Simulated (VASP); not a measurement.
# SnS2 in VASP: single point with HSE06

Aim: the single point of SnS2 with HSE06.

Program: VASP 6.6.1. These are calculated values, not measurements. Logs are shortened: lines on timing, memory, paths and dates and some standing lists are left out, and cuts for length are marked.

## 1. The cell of the first run

The cell holds a slab with vacuum, 3 atoms: a = 3.713 Å, b = 3.713 Å, c = 24.320 Å, α = 90.00°, β = 90.00°, γ = 120.00°.

## 2. Single point, HSE06

The input, POSCAR:

```
SnS2
1.0
    3.7126624175      0.0000000000      0.0000000000
   -1.8563312088      3.2152599692      0.0000000000
    0.0000000000      0.0000000000     24.3200000000
S Sn
2 1
Direct
    0.3333333333      0.6666666667      0.3124823985
    0.6666666667      0.3333333333      0.4329822184
    0.0000000000      0.0000000000      0.3726954952
```

The input, INCAR.step1:

```
PREC     = Accurate       # precision mode
ENCUT    = 400            # plane-wave cutoff, eV
EDIFF    = 1E-5           # SCF threshold, eV
ISMEAR   = 0              # smearing method
SIGMA    = 0.04           # smearing width, eV
LREAL    = F              # projectors in reciprocal space
LASPH    = T              # aspherical terms in the spheres
NELM     = 120            # most SCF steps
ALGO     = Normal         # electronic algorithm
ISIF     = 2              # what is computed and relaxed
LWAVE    = T              # write WAVECAR
LCHARG   = F              # write CHGCAR
LDIPOL   = T            
IDIPOL   = 3            
DIPOL    = 0.5 0.5 0.373
GGA      = PE             # functional
NBANDS   = 20             # bands
GGA_COMPAT= F            
NELMDL   = -8
```

The input, INCAR.step2:

```
PREC     = Accurate       # precision mode
ENCUT    = 400            # plane-wave cutoff, eV
EDIFF    = 1E-6           # SCF threshold, eV
ISMEAR   = 0              # smearing method
SIGMA    = 0.04           # smearing width, eV
LREAL    = F              # projectors in reciprocal space
LASPH    = T              # aspherical terms in the spheres
NELM     = 120            # most SCF steps
ALGO     = Normal         # electronic algorithm
ISIF     = 2              # what is computed and relaxed
LWAVE    = F              # write WAVECAR
LCHARG   = F              # write CHGCAR
LDIPOL   = T            
IDIPOL   = 3            
DIPOL    = 0.5 0.5 0.373
GGA      = PE             # functional
LHFCALC  = T              # exact exchange
HFSCREEN = 0.2079         # screening, 1/A
PRECFOCK = Normal       
ISTART   = 1            
NBANDS   = 20             # bands
GGA_COMPAT= F
```

The input, KPOINTS:

```
Automatic mesh
0
Gamma
  6 6 1
```

Potentials or basis: VASP PAW PBE potentials, release 64 (S, Sn_d).

Started as:

```
cat potpaw_PBE.64/S/POTCAR potpaw_PBE.64/Sn_d/POTCAR > POTCAR
cp INCAR.step1 INCAR
mpirun -np 1 vasp_std > vasp.out
cp INCAR.step2 INCAR
mpirun -np 1 vasp_std > vasp.out
```

OUTCAR:

```text
PREC = Accurate
   ENCUT = 400
   EDIFF = 1E-6
   ISMEAR = 0
   LREAL = F
   LASPH = T
   NELM = 120
   ISIF = 2
   GGA = PE
   LHFCALC = T
   HFSCREEN = 0.2079
   PRECFOCK = Normal
   ISTART = 1

 ion  position               nearest neighbor table
   1  0.333  0.667  0.312-   3 2.60   3 2.60   3 2.60
   2  0.667  0.333  0.433-   3 2.60   3 2.60   3 2.60
   3  0.000  0.000  0.373-   1 2.60   1 2.60   1 2.60   2 2.60   2 2.60   2 2.60

  LATTYP: Found a hexagonal cell.
 ALAT       =     3.7126624175
 C/A-ratio  =     6.5505551718

  Lattice vectors:

 A1 = (   3.7126624175,   0.0000000000,   0.0000000000)
 A2 = (  -1.8563312088,   3.2152599692,   0.0000000000)
 A3 = (   0.0000000000,   0.0000000000,  24.3200000000)

Analysis of symmetry for initial positions (statically):
=====================================================================
 Subroutine PRICEL returns:
 Original cell was already a primitive cell.

 Routine SETGRP: Setting up the symmetry group for a
 hexagonal supercell.

 Subroutine GETGRP returns: Found  6 space group operations
 (whereof  6 operations were pure point group operations)
 out of a pool of 24 trial point group operations.

The static configuration has the point symmetry C_3v.

Analysis of symmetry for dynamics (positions and initial velocities):
=====================================================================
 Subroutine PRICEL returns:
 Original cell was already a primitive cell.

 Routine SETGRP: Setting up the symmetry group for a
 hexagonal supercell.

 Subroutine GETGRP returns: Found  6 space group operations
 (whereof  6 operations were pure point group operations)
 out of a pool of 24 trial point group operations.

The dynamic configuration has the point symmetry C_3v.

 Subroutine INISYM returns: Found  6 space group operations
 (whereof  6 operations are pure point group operations),
 and found     1 'primitive' translations

----------------------------------------------------------------------------------------

                                     Primitive cell

  volume of cell :     290.3121

  direct lattice vectors                    reciprocal lattice vectors
     3.712662417  0.000000000  0.000000000     0.269348486  0.155508421  0.000000000
    -1.856331209  3.215259969  0.000000000     0.000000000  0.311016841  0.000000000
     0.000000000  0.000000000 24.320000000     0.000000000  0.000000000  0.041118421

  length of vectors
     3.712662417  3.712662417 24.320000000     0.311016841  0.311016841  0.041118421

  position of ions in fractional coordinates (direct lattice)
     0.333333333  0.666666667  0.312482399
     0.666666667  0.333333333  0.432982218
     0.000000000  0.000000000  0.372695495

  ion indices of the primitive-cell ions
   primitive index   ion index
                 1           1
                 2           2
                 3           3

----------------------------------------------------------------------------------------

 KPOINTS: Automatic mesh

Automatic generation of k-mesh.
 Grid dimensions read from file:
 generate k-points for:    6    6    1

 Generating k-lattice:

  Cartesian coordinates                     Fractional coordinates (reciprocal lattice)
     0.044891414  0.025918070  0.000000000     0.166666667  0.000000000  0.000000000
     0.000000000  0.051836140  0.000000000     0.000000000  0.166666667  0.000000000
     0.000000000  0.000000000  0.041118421     0.000000000  0.000000000  1.000000000

  Length of vectors
     0.051836140  0.051836140  0.041118421

  Shift w.r.t. Gamma in fractional coordinates (k-lattice)
     0.000000000  0.000000000  0.000000000

 Subroutine IBZKPT returns following result:
 ===========================================

 Found      7 irreducible k-points:

 Following reciprocal coordinates:
            Coordinates               Weight
  0.000000  0.000000  0.000000      1.000000
  0.166667  0.000000  0.000000      6.000000
  0.333333  0.000000  0.000000      6.000000
  0.500000 -0.000000  0.000000      3.000000
  0.166667  0.166667  0.000000      6.000000
  0.333333  0.166667  0.000000     12.000000
  0.333333  0.333333  0.000000      2.000000
   k-points           NKPTS =      7   k-points in BZ     NKDIM =     36   number of bands    NBANDS=     20
   number of dos      NEDOS =    301   number of ions     NIONS =      3
   total plane-waves  NPLWV =  92160
   dimension x,y,z NGX =    24 NGY =   24 NGZ =  160
   dimension x,y,z NGXF=    48 NGYF=   48 NGZF=  320
   ions per type =               2   1
   NGX,Y,Z   is equivalent  to a cutoff of  10.75, 10.75, 10.94 a.u.
   NGXF,Y,Z  is equivalent  to a cutoff of  21.49, 21.49, 21.87 a.u.
 SYSTEM =  unknown system
   PREC   = accura    normal or accurate (medium, high low for compatibility)
   ISTART =      1    job   : 0-new  1-cont  2-samecut
   ICHARG =      0    charge: 1-file 2-atom 10-const
   ISPIN  =      1    spin polarized calculation?
   LNONCOLLINEAR =      F non collinear calculations
   LSORBIT =      F    spin-orbit coupling
   LASPH  =      T    aspherical Exc in radial PAW
   ENCUT  =  400.0 eV  29.40 Ry    5.42 a.u.   6.05  6.05 39.66*2*pi/ulx,y,z
   NELM   =    120;   NELMIN=  2; NELMDL=  0     # of ELM steps
   EDIFF  = 0.1E-05   stopping-criterion for ELM
   LREAL  =      F    real-space projection
   EDIFFG = 0.1E-04   stopping-criterion for IOM
   NSW    =      0    number of steps for IOM
   IBRION =     -1    ionic relax: 0-MD 1-quasi-New 2-CG
   NFREE  =      0    steps in history (QN), initial steepest desc. (CG)
   ISIF   =      2    stress and relaxation
   ISYM   =      3    0-nonsym 1-usesym 2-fastsym
   POTIM  = 0.5000    time-step for ionic-motion
   TEBEG  =    0.0;   TEEND  =   0.0 temperature during run
   PSTRESS=    0.0 pullay stress
   NELECT =      26.0000    total number of electrons
   NUPDOWN=      -1.0000    fix difference up-down
   EMIN   =  10.00;   EMAX   =-10.00  energy-range for DOS
   EFERMI =   0.00;   METHOD = LEGACY
   ISMEAR =     0;   SIGMA  =   0.04  broadening in eV -4-tet -1-fermi 0-gaus
   EFERMI_NEDOS =   21; number of points for ismear=-14 and -15
   IALGO  =     38    algorithm
   IMIX   =      1    mixing-type and parameters
     AMIX     =   0.40;   BMIX     =  1.00
     AMIX_MAG =   1.60;   BMIX_MAG =  1.00
  volume/ion in A,a.u.               =      96.77       653.04
  Fermi-wavevector in a.u.,A,eV,Ry     =   0.732449  1.384128  7.299281  0.536482
  Thomas-Fermi vector in A             =   1.824915
   LORBIT       =      0    0 simple, 1 ext, 2 COOP (PROOUT), +10 PAW based schemes
   GGA     = PE    functional components
   LHFCALC =     T    Hartree Fock is set to
   PRECFOCK=normal    Normal, Fast or Accurate (Low or Medium for compatibility)
   ENCUT4O =  -1.0   cutoff for four orbital integrals eV
   NKREDX  =     1    reduce k-point grid by
   NKREDY  =     1    reduce k-point grid by
   NKREDZ  =     1    reduce k-point grid by
   AEXX    =    0.2500 exact exchange contribution
   HFSCREEN=    0.2079 screening length (either q_TF or 0.3 A-1)
   HFSCREENC=   0.2079 screening length for correlation (either q_TF or 0.3 A-1)
   ENCUTFOCK=  -1.0 apply spherical cutoff to Coloumb kernel
   IVDW    =     0    specifies the selected vdW correction
   LEPSILON=     F    determine dielectric tensor
   LRPA    =     F    only Hartree local field effects (RPA)
 non-spin polarized calculation
 Gauss-broadening in eV      SIGMA  =   0.04
  energy-cutoff  :      400.00
  volume of cell :      290.31
 maximum number of plane-waves:      5358
  NGX = 20; NGY = 20; NGZ =126

 number of electron      26.0000016 magnetization

 dipolmoment           0.000000      0.000000      0.000346 electrons x Angstroem

 Free energy of the ion-electron system (eV)
  ---------------------------------------------------
  ext. energy  EPLUGINS =         0.00000000
  ---------------------------------------------------
  free energy    TOTEN  =       -16.18802859 eV

  energy without entropy =      -16.18802859  energy(sigma->0) =      -16.18802859

 E-fermi :  -4.5803     XC(G=0):  -2.2227

 val. band max:       -4.8058918308   @ k =   0.1667   0.0000   0.0000
 cond. band min:      -2.3867689277   @ k =   0.5000  -0.0000   0.0000
 fundamental gap:      2.4191229031
 Fermi energy:        -4.5802892914

 k-point     1 :       0.0000    0.0000    0.0000
  band No.  band energies     occupation
      1     -27.5072      2.00000
      2     -27.5072      2.00000
      3     -27.4558      2.00000
      4     -27.4316      2.00000
      5     -27.4316      2.00000
      6     -19.3911      2.00000
[... 12 lines left out ...]
     19       2.4522      0.00000
     20       2.9450      0.00000

 k-point     2 :       0.1667    0.0000    0.0000
  band No.  band energies     occupation
      1     -27.5251      2.00000
      2     -27.4977      2.00000
      3     -27.4472      2.00000
      4     -27.4361      2.00000
      5     -27.4271      2.00000
      6     -19.0788      2.00000
[... 12 lines left out ...]
     19       3.0149      0.00000
     20       3.4274      0.00000

 k-point     3 :       0.3333    0.0000    0.0000
  band No.  band energies     occupation
      1     -27.5638      2.00000
      2     -27.4871      2.00000
      3     -27.4545      2.00000
      4     -27.4177      2.00000
      5     -27.4093      2.00000
      6     -18.2414      2.00000
[... 12 lines left out ...]
     19       3.8538      0.00000
     20       4.3151      0.00000

 k-point     4 :       0.5000   -0.0000    0.0000
  band No.  band energies     occupation
      1     -27.5836      2.00000
      2     -27.4854      2.00000
      3     -27.4604      2.00000
      4     -27.4057      2.00000
      5     -27.3966      2.00000
      6     -17.5135      2.00000
[... 12 lines left out ...]
     19       5.6364      0.00000
     20       5.7003      0.00000

 k-point     5 :       0.1667    0.1667    0.0000
  band No.  band energies     occupation
      1     -27.5456      2.00000
      2     -27.4966      2.00000
      3     -27.4428      2.00000
      4     -27.4362      2.00000
      5     -27.4117      2.00000
      6     -18.4965      2.00000
[... 12 lines left out ...]
     19       3.7693      0.00000
     20       4.0557      0.00000

 k-point     6 :       0.3333    0.1667    0.0000
  band No.  band energies     occupation
      1     -27.5647      2.00000
      2     -27.5008      2.00000
      3     -27.4484      2.00000
      4     -27.4167      2.00000
      5     -27.4019      2.00000
      6     -17.5971      2.00000
[... 12 lines left out ...]
     19       4.9220      0.00000
     20       5.3919      0.00000

 k-point     7 :       0.3333    0.3333    0.0000
  band No.  band energies     occupation
      1     -27.5356      2.00000
      2     -27.5354      2.00000
      3     -27.4251      2.00000
      4     -27.4251      2.00000
      5     -27.4120      2.00000
      6     -17.0026      2.00000
[... 12 lines left out ...]
     19       5.4326      0.00000
     20       5.4392      0.00000

------------------------ aborting loop because EDIFF is reached ----------------------------------------

 vacuum level on the upper side and lower side of the slab       (xc-potential included)         0.005        -0.001

  FORCE on cell =-STRESS in cart. coord.  units (eV):
  Direction    XX          YY          ZZ          XY          YZ          ZX
  --------------------------------------------------------------------------------------
  -------------------------------------------------------------------------------------
  Total       -1.5454019     -1.5454019     -1.1905231      0.0000000     -0.0000000     -0.0000000
  in kB       -8.5287796     -8.5287796     -6.5702711      0.0000000     -0.0000000     -0.0000000
  external PRESSURE =      -7.8759434 kB  Pullay stress =       0.0000000 kB

 VOLUME and BASIS-vectors are now :
 -----------------------------------------------------------------------------
  energy-cutoff  :      400.00
  volume of cell :      290.31
      direct lattice vectors                 reciprocal lattice vectors
     3.712662417  0.000000000  0.000000000     0.269348486  0.155508421  0.000000000
    -1.856331209  3.215259969  0.000000000     0.000000000  0.311016841  0.000000000
     0.000000000  0.000000000 24.320000000     0.000000000  0.000000000  0.041118421

 POSITION                                       TOTAL-FORCE (eV/Angst)
 -----------------------------------------------------------------------------------
     -0.00000      2.14351      7.59957         0.000000      0.000000      0.384391
      1.85633      1.07175     10.53013        -0.000000     -0.000000     -0.401264
      0.00000      0.00000      9.06395        -0.000000      0.000000      0.016873
 -----------------------------------------------------------------------------------
    total drift:                                0.000000      0.000000     -0.000221

  FREE ENERGIE OF THE ION-ELECTRON SYSTEM (eV)
  ---------------------------------------------------
  free  energy   TOTEN  =       -16.1880285896 eV

  energy  without entropy=      -16.1880285896  energy(sigma->0) =      -16.18802859

 vacuum level on the upper side and lower side of the slab         2.654         2.649
```

It took 19 min on 1 thread of Intel Xeon 6975P-C (Granite Rapids), shared host; peak memory 0.42 GiB.

Results:

| Property | Result |
| --- | --- |
| Free energy | -16.1880 eV |
| Largest force | 0.401 eV/Å |
| Band gap on the k mesh | 2.42 eV (least direct gap 2.66 eV) |

Forces on the atoms (eV/Å):
```
S    0.000  0.000  0.384
S    0.000  0.000 -0.401
Sn   0.000  0.000  0.017
```

Levels at points of the mesh, in eV from the valence-band top:
```
           k point  band 10  band 11  band 12  band 13  band 14  band 15  band 16  band 17
(0.00, 0.00, 0.00)    -0.55    -0.55    -0.12    -0.12     3.21     4.68     6.45     6.45
(0.50, 0.00, 0.00)    -2.41    -2.11    -0.51    -0.24     2.42     5.80     7.43     7.62
```

Caveat: the PAW data sets were made with another functional, which shifts forces and pressure a little; spin-orbit coupling is left out, which moves the levels of the heavy elements.
